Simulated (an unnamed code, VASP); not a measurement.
One calculation of Ga, two programs

```
Ga
1.0
     3.02612    0.00000    0.00000
    -1.51306    2.62070    0.00000
     0.00000    0.00000    9.88330
Ga
4
Direct
  0.00000 0.00000 0.00000
  0.00000 0.00000 0.50000
  0.33333 0.66667 0.25000
  0.66667 0.33333 0.75000
```

Alike in both runs: task relaxation of cell and atoms; functional LDA; k mesh 12 × 12 × 4; occupations fermi-dirac, width 0.1 eV; no spin polarisation.

|  | VASP | unnamed code |
| --- | --- | --- |
| version | VASP 6.6.1 | unnamed code |
| potentials or method | VASP PAW LDA potentials, release 64 (Ga_d) | plane waves (420 eV) with PAW, scalar-relativistic |
| plane-wave cutoff (eV) | 600 | 420 |
| valence electrons in the cell | 52 | 52 |

|  | VASP | unnamed code | unnamed code less VASP |
| --- | --- | --- | --- |
| relaxed volume (Å³/atom) | 17.19 | 17.17 | -0.020 |
| relaxed length of the cell vector where the two differ most in proportion (Å) | 9.184 | 9.180 | -0.0040 |

The unnamed code warns that its potentials were made for another functional, while VASP's fit it. LDA's correlation is that of Perdew and Zunger in VASP and of Perdew and Wang (1992) in the unnamed code.

Cost of the runs:

|  | VASP | unnamed code |
| --- | --- | --- |
| wall time | not given | 40 s |
| run on | 1 core | 2 threads |
| processor | Intel Xeon 6975P-C (Granite Rapids) | Arm Neoverse V2 |
| launch command | `mpirun -np 1 vasp_std > vasp.out` | not recorded |

Each run was timed once on a host shared with other jobs, which can slow it. The unnamed code's time covers its whole relaxation, of 11 steps. The unnamed code was a development build.
